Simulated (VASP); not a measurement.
Input of a VASP 6.6.1 run:

INCAR

```
PREC = Accurate
ENCUT = 500
EDIFF = 1E-6
ISMEAR = 0
SIGMA = 0.05
LREAL = F
LASPH = T
NELM = 120
ALGO = Normal
ISIF = 2
LWAVE = F
LCHARG = F
GGA = PS
NBANDS = 19
GGA_COMPAT = F
```

KPOINTS

```
regular mesh
0
Gamma
  4 4 4
```

The input POSCAR:

```
RaGe
1.0
    4.4354911754      0.0000000000      0.0000000000
    0.0000000000      4.4354911754      0.0000000000
    0.0000000000      0.0000000000      4.4354911754
Ra Ge
1 1
Direct
    0.0000000000      0.0000000000      0.0000000000
    0.5000000000      0.5000000000      0.5000000000
```

Potentials or basis: VASP PAW PBE potentials, release 64 (Ra_sv, Ge_d).

The run is started by

```bash
$ cat potpaw_PBE.64/Ra_sv/POTCAR potpaw_PBE.64/Ge_d/POTCAR > POTCAR
$ mpirun -np 1 vasp_std > vasp.out
```

Q: What does it give for the band gap on the k mesh?

A: Zero (bands 12 and 13 overlap by 2.62 eV).

Q: What does it give for the pressure?

A: -4.9 GPa.

Caveat: the cell stands under tension; the PAW data sets were made with another functional, which shifts forces and pressure a little; spin-orbit coupling is left out, which moves the levels of the heavy elements.

Run time: the PBEsol single point behind this (2 atoms in its input) took 8.4 s of wall time on one MPI rank of AMD EPYC 9R45 (Zen 5). The host was shared with other jobs.
